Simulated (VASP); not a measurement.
# Zr (P4/mmm) in VASP: single point with PBEsol

Aim: the single point of Zr with PBEsol.

All numbers are computed with VASP 6.6.1; they aren't measurements. Logs are shortened: lines on timing, memory, paths and dates and some standing lists are left out, and cuts for length are marked.

## Step 1: The cell of the first run

The structure is tetragonal, space group P4/mmm (No. 123). The conventional cell has a = 3.136 Å, b = 3.136 Å, c = 3.663 Å, α = 90.00°, β = 90.00°, γ = 90.00°. Within 4.1 Å of Zr (site symmetry 4/mmm) lie 6 Zr at 3.14 to 3.66 Å.

## Step 2: Single point, PBEsol

The input, INCAR:

```
SYSTEM = Zr
PREC = Accurate
ENCUT = 500
EDIFF = 1E-6
ISMEAR = 1
SIGMA = 0.1
LREAL = .False.
LASPH = .True.
NELM = 120
ALGO = Normal
ISIF = 2
LWAVE = .False.
LCHARG = .False.
GGA = PS
NBANDS = 12
GGA_COMPAT = .False.
```

The input, KPOINTS:

```
regular mesh
0
Gamma
  7 7 6
  0 0 0
```

The input, POSCAR:

```
Zr
1.0
    3.1361060000      0.0000000000      0.0000000000
    0.0000000000      3.1361060000      0.0000000000
    0.0000000000      0.0000000000      3.6630680000
Zr
1
Direct
    0.5000000000      0.5000000000      0.5000000000
```

Potentials or basis: VASP PAW PBE potentials, release 64 (Zr_sv).

Run with:

```
$ cat potpaw_PBE.64/Zr_sv/POTCAR > POTCAR
$ mpirun -np 1 vasp_std > vasp.out
```

OUTCAR:

```text
SYSTEM = Zr
   PREC = Accurate
   ENCUT = 500
   EDIFF = 1E-6
   ISMEAR = 1
   LREAL = .False.
   LASPH = .True.
   NELM = 120
   ISIF = 2
   GGA = PS

 ion  position               nearest neighbor table
   1  0.500  0.500  0.500-

  LATTYP: Found a simple tetragonal cell.
 ALAT       =     3.1361060000
 C/A-ratio  =     1.1680306724

  Lattice vectors:

 A1 = (   3.1361060000,   0.0000000000,   0.0000000000)
 A2 = (   0.0000000000,   3.1361060000,   0.0000000000)
 A3 = (   0.0000000000,   0.0000000000,   3.6630680000)

Analysis of symmetry for initial positions (statically):
=====================================================================
 Subroutine PRICEL returns:
 Original cell was already a primitive cell.

 Routine SETGRP: Setting up the symmetry group for a
 simple tetragonal supercell.

 Subroutine GETGRP returns: Found 16 space group operations
 (whereof 16 operations were pure point group operations)
 out of a pool of 16 trial point group operations.

The static configuration has the point symmetry D_4h.

Analysis of symmetry for dynamics (positions and initial velocities):
=====================================================================
 Subroutine PRICEL returns:
 Original cell was already a primitive cell.

 Routine SETGRP: Setting up the symmetry group for a
 simple tetragonal supercell.

 Subroutine GETGRP returns: Found 16 space group operations
 (whereof 16 operations were pure point group operations)
 out of a pool of 16 trial point group operations.

The dynamic configuration has the point symmetry D_4h.

 Subroutine INISYM returns: Found 16 space group operations
 (whereof 16 operations are pure point group operations),
 and found     1 'primitive' translations

----------------------------------------------------------------------------------------

                                     Primitive cell

  volume of cell :      36.0269

  direct lattice vectors                    reciprocal lattice vectors
     3.136106000  0.000000000  0.000000000     0.318866773  0.000000000  0.000000000
     0.000000000  3.136106000  0.000000000     0.000000000  0.318866773  0.000000000
     0.000000000  0.000000000  3.663068000     0.000000000  0.000000000  0.272995205

  length of vectors
     3.136106000  3.136106000  3.663068000     0.318866773  0.318866773  0.272995205

  position of ions in fractional coordinates (direct lattice)
     0.500000000  0.500000000  0.500000000

  ion indices of the primitive-cell ions
   primitive index   ion index
                 1           1

----------------------------------------------------------------------------------------

 KPOINTS: regular mesh

Automatic generation of k-mesh.
 Grid dimensions read from file:
 generate k-points for:    7    7    6

 Generating k-lattice:

  Cartesian coordinates                     Fractional coordinates (reciprocal lattice)
     0.045552396  0.000000000  0.000000000     0.142857143  0.000000000  0.000000000
     0.000000000  0.045552396  0.000000000     0.000000000  0.142857143  0.000000000
     0.000000000  0.000000000  0.045499201     0.000000000  0.000000000  0.166666667

  Length of vectors
     0.045552396  0.045552396  0.045499201

  Shift w.r.t. Gamma in fractional coordinates (k-lattice)
     0.000000000  0.000000000  0.000000000

 Subroutine IBZKPT returns following result:
 ===========================================

 Found     40 irreducible k-points:

 Following reciprocal coordinates:
            Coordinates               Weight
  0.000000  0.000000  0.000000      1.000000
  0.142857  0.000000  0.000000      4.000000
  0.285714  0.000000  0.000000      4.000000
  0.428571  0.000000  0.000000      4.000000
  0.142857  0.142857  0.000000      4.000000
  0.285714  0.142857  0.000000      8.000000
[... 16 lines left out ...]
  0.285714  0.000000  0.333333      8.000000
  0.428571  0.000000  0.333333      8.000000
 [... further k-points ...]
   k-points           NKPTS =     40   k-points in BZ     NKDIM =     40   number of bands    NBANDS=     12
   number of dos      NEDOS =    301   number of ions     NIONS =      1
   total plane-waves  NPLWV =  16128
   dimension x,y,z NGX =    24 NGY =   24 NGZ =   28
   dimension x,y,z NGXF=    48 NGYF=   48 NGZF=   56
   ions per type =               1
   NGX,Y,Z   is equivalent  to a cutoff of  12.72, 12.72, 12.71 a.u.
   NGXF,Y,Z  is equivalent  to a cutoff of  25.44, 25.44, 25.42 a.u.
 SYSTEM =  Zr
   PREC   = accura    normal or accurate (medium, high low for compatibility)
   ISTART =      0    job   : 0-new  1-cont  2-samecut
   ICHARG =      2    charge: 1-file 2-atom 10-const
   ISPIN  =      1    spin polarized calculation?
   LNONCOLLINEAR =      F non collinear calculations
   LSORBIT =      F    spin-orbit coupling
   LASPH  =      T    aspherical Exc in radial PAW
   ENCUT  =  500.0 eV  36.75 Ry    6.06 a.u.   5.72  5.72  6.68*2*pi/ulx,y,z
   NELM   =    120;   NELMIN=  2; NELMDL= -5     # of ELM steps
   EDIFF  = 0.1E-05   stopping-criterion for ELM
   LREAL  =      F    real-space projection
   EDIFFG = 0.1E-04   stopping-criterion for IOM
   NSW    =      0    number of steps for IOM
   IBRION =     -1    ionic relax: 0-MD 1-quasi-New 2-CG
   NFREE  =      0    steps in history (QN), initial steepest desc. (CG)
   ISIF   =      2    stress and relaxation
   ISYM   =      2    0-nonsym 1-usesym 2-fastsym
   POTIM  = 0.5000    time-step for ionic-motion
   TEBEG  =    0.0;   TEEND  =   0.0 temperature during run
   PSTRESS=    0.0 pullay stress
   NELECT =      12.0000    total number of electrons
   NUPDOWN=      -1.0000    fix difference up-down
   EMIN   =  10.00;   EMAX   =-10.00  energy-range for DOS
   EFERMI =   0.00;   METHOD = LEGACY
   ISMEAR =     1;   SIGMA  =   0.10  broadening in eV -4-tet -1-fermi 0-gaus
   EFERMI_NEDOS =   21; number of points for ismear=-14 and -15
   IALGO  =     38    algorithm
   IMIX   =      4    mixing-type and parameters
     AMIX     =   0.40;   BMIX     =  1.00
     AMIX_MAG =   1.60;   BMIX_MAG =  1.00
  volume/ion in A,a.u.               =      36.03       243.12
  Fermi-wavevector in a.u.,A,eV,Ry     =   1.134819  2.144496 17.521762  1.287813
  Thomas-Fermi vector in A             =   2.271523
   LORBIT       =      0    0 simple, 1 ext, 2 COOP (PROOUT), +10 PAW based schemes
   GGA     = PS    functional components
   LHFCALC =     F    Hartree Fock is set to
   AEXX    =    0.0000 exact exchange contribution
   IVDW    =     0    specifies the selected vdW correction
   LEPSILON=     F    determine dielectric tensor
   LRPA    =     F    only Hartree local field effects (RPA)
 non-spin polarized calculation
 Methfessel and Paxton  Order N= 1 SIGMA  =   0.10
  energy-cutoff  :      500.00
  volume of cell :       36.03
 maximum number of plane-waves:       937
 NGX is ok and might be reduce to    24
   NGX = 11   NGY = 11   NGZ = 13

 number of electron      12.0000001 magnetization

 Free energy of the ion-electron system (eV)
  ---------------------------------------------------
  ext. energy  EPLUGINS =         0.00000000
  ---------------------------------------------------
  free energy    TOTEN  =        -7.43692692 eV

  energy without entropy =       -7.43872624  energy(sigma->0) =       -7.43752669

 E-fermi :   4.4245     XC(G=0):  -9.2229

 val. band max:        4.3871727447   @ k =   0.4286   0.1429   0.5000
 cond. band min:       4.4412507016   @ k =   0.2857   0.2857   0.0000
 fundamental gap:      0.0540779569
 Fermi energy:         4.4245465077

 k-point     1 :       0.0000    0.0000    0.0000
  band No.  band energies     occupation
      1     -44.6812      2.00000
      2     -22.7260      2.00000
      3     -22.3114      2.00000
      4     -22.3114      2.00000
      5       0.2282      2.00000
      6       3.4321      2.00000
      7       3.5299      2.00000
      8       7.9266      0.00000
      9       7.9266      0.00000
     10       8.7578      0.00000
     11      12.0504      0.00000
     12      15.9051      0.00000

 k-point     2 :       0.1429    0.0000    0.0000
  band No.  band energies     occupation
      1     -44.6703      2.00000
      2     -22.7148      2.00000
      3     -22.4282      2.00000
      4     -22.3016      2.00000
      5       0.6258      2.00000
      6       3.6091      2.00000
      7       3.8645      2.00000
      8       7.1844      0.00000
      9       7.9755      0.00000
     10       8.2459      0.00000
     11      12.9810      0.00000
     12      13.8707      0.00000

 k-point     3 :       0.2857    0.0000    0.0000
  band No.  band energies     occupation
      1     -44.6457      2.00000
      2     -22.6896      2.00000
      3     -22.6829      2.00000
      4     -22.2794      2.00000
      5       1.6185      2.00000
      6       3.9141      2.00000
      7       4.7389     -0.00008
      8       6.0564     -0.00000
      9       7.3341      0.00000
     10       8.0882      0.00000
     11      11.6701      0.00000
     12      14.6429      0.00000
[... 286 lines left out ...]
 k-point    23 :       0.2857    0.0000    0.3333
  band No.  band energies     occupation
      1     -44.6396      2.00000
      2     -22.7880      2.00000
      3     -22.6725      2.00000
      4     -22.2729      2.00000
      5       2.6149      2.00000
      6       3.8015      2.00000
      7       5.3170     -0.00000
      8       5.9925     -0.00000
      9       7.4081      0.00000
     10       7.5202      0.00000
     11      10.2727      0.00000
     12      13.4921      0.00000

 k-point    24 :       0.4286    0.0000    0.3333
  band No.  band energies     occupation
      1     -44.6199      2.00000
      2     -22.8681      2.00000
      3     -22.7649      2.00000
      4     -22.2553      2.00000
      5       3.1672      2.00000
      6       3.6450      2.00000
      7       5.8526     -0.00000
      8       6.8033      0.00000
      9       6.8556      0.00000
     10       7.6301      0.00000
     11      10.2593      0.00000
     12      13.0697      0.00000

 [... further k-points ...]
[... 5 lines left out ...]
  --------------------------------------------------------------------------------------
  -------------------------------------------------------------------------------------
  Total       -3.2809978     -3.2809978     -2.7872096      0.0000000     -0.0000000      0.0000000
  in kB     -145.9116836   -145.9116836   -123.9520648      0.0000000     -0.0000000      0.0000000
  external PRESSURE =    -138.5918107 kB  Pullay stress =       0.0000000 kB

 VOLUME and BASIS-vectors are now :
 -----------------------------------------------------------------------------
  energy-cutoff  :      500.00
  volume of cell :       36.03
      direct lattice vectors                 reciprocal lattice vectors
     3.136106000  0.000000000  0.000000000     0.318866773  0.000000000  0.000000000
     0.000000000  3.136106000  0.000000000     0.000000000  0.318866773  0.000000000
     0.000000000  0.000000000  3.663068000     0.000000000  0.000000000  0.272995205

 POSITION                                       TOTAL-FORCE (eV/Angst)
 -----------------------------------------------------------------------------------
      1.56805      1.56805      1.83153         0.000000      0.000000      0.000000
 -----------------------------------------------------------------------------------
    total drift:                                0.000000     -0.000000     -0.000000

  FREE ENERGIE OF THE ION-ELECTRON SYSTEM (eV)
  ---------------------------------------------------
  free  energy   TOTEN  =        -7.4369269178 eV

  energy  without entropy=       -7.4387262408  energy(sigma->0) =       -7.43752669
```

It took 7.2 s on 1 thread of AMD EPYC 9R45 (Zen 5), shared host; peak memory 0.11 GiB.

What came out:

```yaml
Free_energy: -7.4369 eV
Pressure: -13.9 GPa
Band_gap_on_the_k_mesh: zero (band 6 reaches 5.03 eV, above the bottom of band 7 at 3.53 eV)
```

Stress tensor (GPa, compression positive):
```
-14.59   0.00   0.00
  0.00 -14.59   0.00
  0.00   0.00 -12.40
```

Caveat: the PAW data sets were made with another functional, which shifts forces and pressure a little.
